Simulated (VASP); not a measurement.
YMn2:

```
Mn Y
1.0
     0.00000    3.87626    3.87626
     3.87626    0.00000    3.87626
     3.87626    3.87626    0.00000
Mn Y
4 2
Direct
  0.62500 0.62500 0.62500
  0.12500 0.62500 0.62500
  0.62500 0.62500 0.12500
  0.62500 0.12500 0.62500
  0.00000 0.00000 0.00000
  0.25000 0.25000 0.25000
```

```yaml
Program: VASP 6.6.1
Task: relaxation of cell and atoms
Functional: PBE
Potentials_or_basis: VASP PAW PBE potentials, release 64 (Mn_pv, Y_sv)
Cutoff: 600 eV
k_mesh: 4 × 4 × 4
Occupations: fermi-dirac, width 0.1 eV
Spin: no spin polarisation
```

At the start: pressure -19.0 GPa; volume 19.41 Å³/atom.

Task: Where does the relaxation end?

Result: Over 5 steps the energy falls by 264.2 meV/atom and the volume is 15.71 Å³/atom (-19.1 %); space group Fd-3m (No. 227, to 0.1 Å) before and after.

Step by step:
```csv
step,energy change (eV),largest force (eV/Å),pressure (GPa),volume (Å³)
1,0.0000,0.0000,-18.97,116.48
2,-0.7022,0.0000,25.80,81.87
3,-1.5848,0.0000,-0.50,94.50
4,-1.5852,0.0000,0.13,94.10
5,-1.5853,0.0000,-0.09,94.25
```

Final structure:
```xyz
6
Lattice="0.0000 3.6121 3.6121 3.6121 0.0000 3.6121 3.6121 3.6121 0.0000" Properties=species:S:1:pos:R:3 pbc="T T T"
Mn    4.5151    4.5151    4.5151
Mn    4.5151    2.7090    2.7090
Mn    2.7090    2.7090    4.5151
Mn    2.7090    4.5151    2.7090
Y     0.0000    0.0000    0.0000
Y     1.8060    1.8060    1.8060
```

Caveat: the volume moved by over 15 % at a fixed basis, so the end points are rough; the run has no spin polarisation.

The PBE cell relaxation behind this (6 atoms in its input) took 9.1 min (wall time) on one MPI rank of Intel Xeon Platinum 8259CL (Skylake/Cascade Lake). The command was `mpirun -np 1 vasp_std > vasp.out`. The host was shared with other jobs.
